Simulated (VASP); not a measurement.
# GeSb4Te7 (P-3m1) in VASP: single point with PBE

Aim: the single point of GeSb4Te7 with PBE.

Everything below comes from runs of VASP 6.6.1. Logs are shortened: lines on timing, memory, paths and dates and some standing lists are left out, and cuts for length are marked.

### Step 1. The cell of the first run

It takes space group P-3m1 (No. 164, trigonal). The conventional cell has a = 4.320 Å, b = 4.320 Å, c = 24.576 Å, α = 90.00°, β = 90.00°, γ = 120.00°. Within 4.0 Å of Ge (site symmetry -3m) lie 6 Te at 3.02 Å. Within 4.0 Å of Sb (site symmetry 3m) lie 6 Te at 3.02 to 3.20 Å. Sb (site symmetry 3m) has 6 Te at 3.02 to 3.21 Å within 4.0 Å. Te (site symmetry 3m) has 3 Sb at 3.02 Å and 3 Te at 4.03 Å within 4.1 Å. Within 4.1 Å of Te (site symmetry 3m) lie 3 Sb at 3.02 Å and 3 Te at 4.03 Å. Within 4.0 Å of Te (site symmetry 3m) lie 3 Ge at 3.02 Å and 3 Sb at 3.21 Å. Within 4.5 Å of Te (site symmetry -3m) lie 6 Sb at 3.20 Å and 12 Te at 4.32 to 4.47 Å.

### Step 2. Single point, PBE

POSCAR reads:

```
GeSb4Te7
1.0
    4.3196345174      0.0000000000      0.0000000000
   -2.1598172587      3.7409132271      0.0000000000
    0.0000000000      0.0000000000     24.5757058804
Ge Sb Te
1 4 7
Direct
    0.0000000000      0.0000000000      0.5000000000
    0.6666666667      0.3333333333      0.9187094237
    0.3333333333      0.6666666667      0.3487629203
    0.3333333333      0.6666666667      0.0812905763
    0.6666666667      0.3333333333      0.6512370797
    0.3333333333      0.6666666667      0.8491828006
    0.6666666667      0.3333333333      0.1508171994
    0.0000000000      0.0000000000      0.7204876418
    0.6666666667      0.3333333333      0.4309988135
    0.3333333333      0.6666666667      0.5690011865
    0.0000000000      0.0000000000      0.0000000000
    0.0000000000      0.0000000000      0.2795123582
```

INCAR.step1 reads:

```
ALGO = Normal
EDIFF = 1E-6
ENCUT = 410
GGA = PE
GGA_COMPAT = False
ISIF = 2
ISMEAR = 0
LASPH = True
LCHARG = True
LORBIT = 11
LREAL = False
LWAVE = False
NBANDS = 50
NEDOS = 2001
NELM = 120
PREC = Accurate
SIGMA = 0.05
```

KPOINTS.step1 reads:

```
k-points
0
Gamma
  10 10 2
```

INCAR.step2 reads:

```
ALGO = Normal
EDIFF = 1E-6
ENCUT = 410
GGA = PE
GGA_COMPAT = False
ICHARG = 11
ISIF = 2
ISMEAR = -5
LASPH = True
LCHARG = False
LORBIT = 10
LREAL = False
LWAVE = False
NEDOS = 2001
NELM = 120
PREC = Accurate
SIGMA = 0.05
```

KPOINTS.step2 reads:

```
k-points
0
Gamma
  15 15 3
```

Potentials or basis: VASP PAW PBE potentials, release 64 (Ge_d, Sb, Te).

Run with:

```
> cat potpaw_PBE.64/Ge_d/POTCAR potpaw_PBE.64/Sb/POTCAR potpaw_PBE.64/Te/POTCAR > POTCAR
> cp INCAR.step1 INCAR
> cp KPOINTS.step1 KPOINTS
> mpirun -np 1 vasp_std > vasp.out
> cp INCAR.step2 INCAR
> cp KPOINTS.step2 KPOINTS
> mpirun -np 1 vasp_std > vasp.out
```

OUTCAR:

```text
EDIFF = 1E-6
   ENCUT = 410
   GGA = PE
   ICHARG = 11
   ISIF = 2
   ISMEAR = -5
   LASPH = True
   LORBIT = 10
   LREAL = False
   NELM = 120
   PREC = Accurate

 ion  position               nearest neighbor table
   1  0.000  0.000  0.500-   9 3.02  10 3.02  10 3.02   9 3.02   9 3.02  10 3.02
   2  0.667  0.333  0.919-   6 3.02   6 3.02   6 3.02  11 3.20  11 3.20  11 3.20
   3  0.333  0.667  0.349-  12 3.02  12 3.02  12 3.02   9 3.21   9 3.21   9 3.21
   4  0.333  0.667  0.081-   7 3.02   7 3.02   7 3.02  11 3.20  11 3.20  11 3.20
   5  0.667  0.333  0.651-   8 3.02   8 3.02   8 3.02  10 3.21  10 3.21  10 3.21
   6  0.333  0.667  0.849-   2 3.02   2 3.02   2 3.02
   7  0.667  0.333  0.151-   4 3.02   4 3.02   4 3.02
   8  0.000  0.000  0.720-   5 3.02   5 3.02   5 3.02
   9  0.667  0.333  0.431-   1 3.02   1 3.02   1 3.02   3 3.21   3 3.21   3 3.21
  10  0.333  0.667  0.569-   1 3.02   1 3.02   1 3.02   5 3.21   5 3.21   5 3.21
  11  0.000  0.000  0.000-   2 3.20   4 3.20   4 3.20   2 3.20   2 3.20   4 3.20
  12  0.000  0.000  0.280-   3 3.02   3 3.02   3 3.02

  LATTYP: Found a hexagonal cell.
 ALAT       =     4.3196345174
 C/A-ratio  =     5.6893021346

  Lattice vectors:

 A1 = (   4.3196345174,   0.0000000000,   0.0000000000)
 A2 = (  -2.1598172587,   3.7409132271,   0.0000000000)
 A3 = (   0.0000000000,   0.0000000000,  24.5757058804)

Analysis of symmetry for initial positions (statically):
=====================================================================
 Subroutine PRICEL returns:
 Original cell was already a primitive cell.

 Routine SETGRP: Setting up the symmetry group for a
 hexagonal supercell.

 Subroutine GETGRP returns: Found 12 space group operations
 (whereof 12 operations were pure point group operations)
 out of a pool of 24 trial point group operations.

The static configuration has the point symmetry D_3d.

Analysis of symmetry for dynamics (positions and initial velocities):
=====================================================================
 Subroutine PRICEL returns:
 Original cell was already a primitive cell.

 Routine SETGRP: Setting up the symmetry group for a
 hexagonal supercell.

 Subroutine GETGRP returns: Found 12 space group operations
 (whereof 12 operations were pure point group operations)
 out of a pool of 24 trial point group operations.

The dynamic configuration has the point symmetry D_3d.

 Subroutine INISYM returns: Found 12 space group operations
 (whereof 12 operations are pure point group operations),
 and found     1 'primitive' translations

----------------------------------------------------------------------------------------

                                     Primitive cell

  volume of cell :     397.1281

  direct lattice vectors                    reciprocal lattice vectors
     4.319634517  0.000000000  0.000000000     0.231501067  0.133657203  0.000000000
    -2.159817259  3.740913227  0.000000000     0.000000000  0.267314407  0.000000000
     0.000000000  0.000000000 24.575705880     0.000000000  0.000000000  0.040690591

  length of vectors
     4.319634517  4.319634517 24.575705880     0.267314407  0.267314407  0.040690591

  position of ions in fractional coordinates (direct lattice)
     0.000000000  0.000000000  0.500000000
     0.666666667  0.333333333  0.918709424
     0.333333333  0.666666667  0.348762920
     0.333333333  0.666666667  0.081290576
     0.666666667  0.333333333  0.651237080
     0.333333333  0.666666667  0.849182801
     0.666666667  0.333333333  0.150817199
     0.000000000  0.000000000  0.720487642
     0.666666667  0.333333333  0.430998813
     0.333333333  0.666666667  0.569001187
     0.000000000  0.000000000  0.000000000
     0.000000000  0.000000000  0.279512358

  ion indices of the primitive-cell ions
   primitive index   ion index
                 1           1
                 2           2
                 3           3
                 4           4
                 5           5
                 6           6
                 7           7
                 8           8
                 9           9
                10          10
                11          11
                12          12

----------------------------------------------------------------------------------------

 KPOINTS: k-points

Automatic generation of k-mesh.
 Grid dimensions read from file:
 generate k-points for:   15   15    3

 Generating k-lattice:

  Cartesian coordinates                     Fractional coordinates (reciprocal lattice)
     0.015433404  0.008910480  0.000000000     0.066666667  0.000000000  0.000000000
     0.000000000  0.017820960  0.000000000     0.000000000  0.066666667  0.000000000
     0.000000000  0.000000000  0.013563530     0.000000000  0.000000000  0.333333333

  Length of vectors
     0.017820960  0.017820960  0.013563530

  Shift w.r.t. Gamma in fractional coordinates (k-lattice)
     0.000000000  0.000000000  0.000000000

 TETIRR: Found    942 inequivalent tetrahedra from     4050

 Subroutine IBZKPT returns following result:
 ===========================================

 Found     73 irreducible k-points:

 Following reciprocal coordinates:
            Coordinates               Weight
  0.000000  0.000000  0.000000      1.000000
  0.066667  0.000000  0.000000      6.000000
  0.133333 -0.000000  0.000000      6.000000
  0.200000 -0.000000  0.000000      6.000000
  0.266667 -0.000000  0.000000      6.000000
  0.333333 -0.000000  0.000000      6.000000
[... 16 lines left out ...]
  0.333333  0.200000  0.000000     12.000000
  0.400000  0.200000  0.000000      6.000000
 [... further k-points ...]
   k-points           NKPTS =     73   k-points in BZ     NKDIM =     73   number of bands    NBANDS=     45
   number of dos      NEDOS =   2001   number of ions     NIONS =     12
   total plane-waves  NPLWV = 145800
   dimension x,y,z NGX =    30 NGY =   30 NGZ =  162
   dimension x,y,z NGXF=    60 NGYF=   60 NGZF=  324
   ions per type =               1   4   7
   NGX,Y,Z   is equivalent  to a cutoff of  11.55, 11.55, 10.96 a.u.
   NGXF,Y,Z  is equivalent  to a cutoff of  23.09, 23.09, 21.92 a.u.
 SYSTEM =  unknown system
   PREC   = accura    normal or accurate (medium, high low for compatibility)
   ISTART =      0    job   : 0-new  1-cont  2-samecut
   ICHARG =     11    charge: 1-file 2-atom 10-const
   ISPIN  =      1    spin polarized calculation?
   LNONCOLLINEAR =      F non collinear calculations
   LSORBIT =      F    spin-orbit coupling
   LASPH  =      T    aspherical Exc in radial PAW
   ENCUT  =  410.0 eV  30.13 Ry    5.49 a.u.   7.13  7.13 40.57*2*pi/ulx,y,z
   NELM   =    120;   NELMIN=  2; NELMDL=  0     # of ELM steps
   EDIFF  = 0.1E-05   stopping-criterion for ELM
   LREAL  =      F    real-space projection
   EDIFFG = 0.1E-04   stopping-criterion for IOM
   NSW    =      0    number of steps for IOM
   IBRION =     -1    ionic relax: 0-MD 1-quasi-New 2-CG
   NFREE  =      0    steps in history (QN), initial steepest desc. (CG)
   ISIF   =      2    stress and relaxation
   ISYM   =      2    0-nonsym 1-usesym 2-fastsym
   POTIM  = 0.5000    time-step for ionic-motion
   TEBEG  =    0.0;   TEEND  =   0.0 temperature during run
   PSTRESS=    0.0 pullay stress
   NELECT =      76.0000    total number of electrons
   NUPDOWN=      -1.0000    fix difference up-down
   EMIN   =  10.00;   EMAX   =-10.00  energy-range for DOS
   EFERMI =   0.00;   METHOD = LEGACY
   ISMEAR =    -5;   SIGMA  =   0.05  broadening in eV -4-tet -1-fermi 0-gaus
   EFERMI_NEDOS =   21; number of points for ismear=-14 and -15
   IALGO  =     38    algorithm
   IMIX   =      4    mixing-type and parameters
     AMIX     =   0.40;   BMIX     =  1.00
     AMIX_MAG =   1.60;   BMIX_MAG =  1.00
  volume/ion in A,a.u.               =      33.09       223.33
  Fermi-wavevector in a.u.,A,eV,Ry     =   0.943414  1.782795 12.109602  0.890031
  Thomas-Fermi vector in A             =   2.071119
   LORBIT       =     10    0 simple, 1 ext, 2 COOP (PROOUT), +10 PAW based schemes
   GGA     = PE    functional components
   LHFCALC =     F    Hartree Fock is set to
   AEXX    =    0.0000 exact exchange contribution
   IVDW    =     0    specifies the selected vdW correction
   LEPSILON=     F    determine dielectric tensor
   LRPA    =     F    only Hartree local field effects (RPA)
 non-spin polarized calculation
 Fermi weights with tetrahedron method with Bloechl corrections
  energy-cutoff  :      410.00
  volume of cell :      397.13
 maximum number of plane-waves:      7545
 NGX is ok and might be reduce to    30

 number of electron      75.9999987 magnetization

 Free energy of the ion-electron system (eV)
  ---------------------------------------------------
  ext. energy  EPLUGINS =         0.00000000
  ---------------------------------------------------
  free energy    TOTEN  =       -44.53861416 eV

  energy without entropy =      -44.53861416  energy(sigma->0) =      -44.53861416

 E-fermi :   5.6806     XC(G=0):  -9.0811

 val. band max:        5.6712248304   @ k =   0.0000   0.0000   0.3333
 cond. band min:       6.0726213791   @ k =   0.0000   0.0000   0.3333
 fundamental gap:      0.4013965487
 Fermi energy:         5.6806248623

 k-point     1 :       0.0000    0.0000    0.0000
  band No.  band energies     occupation
      1     -19.0525      2.00000
      2     -19.0525      2.00000
      3     -19.0482      2.00000
      4     -19.0456      2.00000
      5     -19.0456      2.00000
      6      -7.1311      2.00000
[... 1141 lines left out ...]
     44       7.5477      0.00000
     45       8.1684      0.00000

 [... further k-points ...]
[... 5 lines left out ...]
  --------------------------------------------------------------------------------------
  -------------------------------------------------------------------------------------
  Total       -0.0829480     -0.0829480     -0.1028356      0.0000000     -0.0000000      0.0000000
  in kB       -0.3346462     -0.3346462     -0.4148808      0.0000000     -0.0000000      0.0000000
  external PRESSURE =      -0.3613910 kB  Pullay stress =       0.0000000 kB

 VOLUME and BASIS-vectors are now :
 -----------------------------------------------------------------------------
  energy-cutoff  :      410.00
  volume of cell :      397.13
      direct lattice vectors                 reciprocal lattice vectors
     4.319634517  0.000000000  0.000000000     0.231501067  0.133657203  0.000000000
    -2.159817259  3.740913227  0.000000000     0.000000000  0.267314407  0.000000000
     0.000000000  0.000000000 24.575705880     0.000000000  0.000000000  0.040690591

 POSITION                                       TOTAL-FORCE (eV/Angst)
 -----------------------------------------------------------------------------------
      0.00000      0.00000     12.28785         0.000000      0.000000      0.000000
      2.15982      1.24697     22.57793         0.000000      0.000000      0.023443
     -0.00000      2.49394      8.57109        -0.000000      0.000000      0.023487
     -0.00000      2.49394      1.99777         0.000000     -0.000000     -0.023443
      2.15982      1.24697     16.00461         0.000000     -0.000000     -0.023487
     -0.00000      2.49394     20.86927        -0.000000      0.000000     -0.013343
      2.15982      1.24697      3.70644         0.000000     -0.000000      0.013343
      0.00000      0.00000     17.70649         0.000000      0.000000      0.012541
      2.15982      1.24697     10.59210         0.000000     -0.000000     -0.007625
     -0.00000      2.49394     13.98361        -0.000000      0.000000      0.007625
      0.00000      0.00000      0.00000         0.000000      0.000000      0.000000
      0.00000      0.00000      6.86921         0.000000     -0.000000     -0.012541
 -----------------------------------------------------------------------------------
    total drift:                               -0.000000     -0.000000      0.000000

  FREE ENERGIE OF THE ION-ELECTRON SYSTEM (eV)
  ---------------------------------------------------
  free  energy   TOTEN  =       -44.5386141592 eV

  energy  without entropy=      -44.5386141592  energy(sigma->0) =      -44.53861416

 total charge

# of ion       s       p       d       tot
------------------------------------------
    1        1.336   0.739  10.009  12.084
    2        1.297   0.950   0.048   2.295
    3        1.295   0.951   0.048   2.294
    4        1.297   0.950   0.048   2.295
    5        1.295   0.951   0.048   2.294
    6        1.404   1.900   0.024   3.327
    7        1.404   1.900   0.024   3.327
    8        1.404   1.900   0.024   3.328
    9        1.386   1.936   0.030   3.352
   10        1.386   1.936   0.030   3.352
   11        1.390   1.939   0.028   3.357
   12        1.404   1.900   0.024   3.328
--------------------------------------------------
tot         16.297  17.951  10.383  44.631
```

Run time: 30 min. Hardware: 1 thread of Intel Xeon 6975P-C (Granite Rapids), shared host; peak memory 0.9 GiB.

Results:

- Valence electrons inside the program's atomic spheres: Ge 12.08; Sb 2.29; Te 3.33, 3.35, 3.36 (each value once)

Caveat: spin-orbit coupling is left out, which moves the levels of the heavy elements; this functional lacks dispersion, which binds layers or chains, so the pressure and a relaxed spacing across them are unreliable.
